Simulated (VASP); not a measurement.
## MgCdO: relaxation of cell and atoms with PBE

Crystal: MgCdO.

```
CELL_PARAMETERS angstrom
3.17212 0.00000 0.00000
0.00000 3.17212 0.00000
0.00000 0.00000 6.70394
ATOMIC_POSITIONS crystal
Mg 0.00000 0.00000 0.50000
Cd 0.00000 0.00000 0.00000
O 0.50000 0.50000 0.00000
```

The cell was generated, and may not be a known phase.

| Property | Result |
| --- | --- |
| Program | VASP 6.6.1 |
| Task | relaxation of cell and atoms |
| Functional | PBE |
| Potentials or basis | VASP PAW PBE potentials, release 64 (Mg, Cd, O) |
| Cutoff | 600 eV |
| k mesh | 14 × 14 × 8 |
| Occupations | gaussian, width 0.1 eV |
| Spin | no spin polarisation |
| Dipole correction | no |
| Further INCAR settings | ALGO = Normal; EDIFF = 1e-06; IBRION = 2; EDIFFG = -0.01; NSW = 100; ISIF = 3 |

```yaml
Relaxed_volume: 23.04 Å³/atom
Relaxed_cell: a = 3.178 Å, b = 3.178 Å, c = 6.845 Å, α = 90.00°, β = 90.00°, γ = 90.00°
Space_group_after_relaxing_to_0.1_Å: P4/mmm (No. 123)
Energy_gained_by_relaxing: 0.7 meV/atom
Ionic_steps: 7
Pressure_after_relaxing: 0.0 GPa
Band_gap_on_the_k_mesh: zero (bands 10 and 11 overlap by 3.59 eV)
```

Step by step:
| step | energy change (eV) | largest force (eV/Å) | pressure (GPa) | volume (Å³) |
| --- | --- | --- | --- | --- |
| 1 | 0.0000 | 0.0000 | 0.52 | 67.46 |
| 2 | -0.0009 | 0.0000 | -0.08 | 68.17 |
| 3 | -0.0009 | 0.0000 | 0.03 | 68.03 |
| 4 | -0.0013 | 0.0000 | 0.03 | 68.18 |
| 5 | -0.0019 | 0.0000 | 0.02 | 68.60 |
| 6 | -0.0020 | 0.0000 | 0.02 | 69.46 |
| 7 | -0.0021 | 0.0000 | 0.00 | 69.13 |

Final structure:
```
Mg Cd O
1.0
     3.17787    0.00000    0.00000
     0.00000    3.17787    0.00000
     0.00000    0.00000    6.84537
Mg Cd O
1 1 1
Direct
  0.00000 0.00000 0.50000
  0.00000 0.00000 0.00000
  0.50000 0.50000 0.00000
```

Levels at points of the mesh, in eV from the Fermi level:
```csv
k point,band 7,band 8,band 9,band 10,band 11,band 12,band 13,band 14
"(0.00, 0.00, 0.00)",-4.43,-3.71,-2.74,-2.74,-0.09,0.81,8.35,8.50
"(0.50, 0.00, 0.00)",-4.87,-1.92,-0.60,-0.60,-0.59,1.40,4.96,5.12
"(0.50, 0.50, 0.00)",-4.54,-4.54,-2.05,1.38,2.25,2.25,3.83,4.19
"(0.00, 0.00, 0.50)",-4.95,-2.74,-2.74,-2.49,-1.76,3.38,4.24,8.37
"(0.50, 0.00, 0.50)",-4.82,-2.05,-1.24,-0.59,-0.18,2.77,3.26,4.87
"(0.50, 0.50, 0.50)",-4.54,-4.54,-2.07,1.83,2.23,2.23,2.55,4.00
```

Run time: 17 min on 1 thread of Intel(R) Xeon(R) Platinum 8259CL CPU @ 2.50GHz (Skylake/Cascade Lake), with other jobs on the host, peak memory 0.42 GiB.
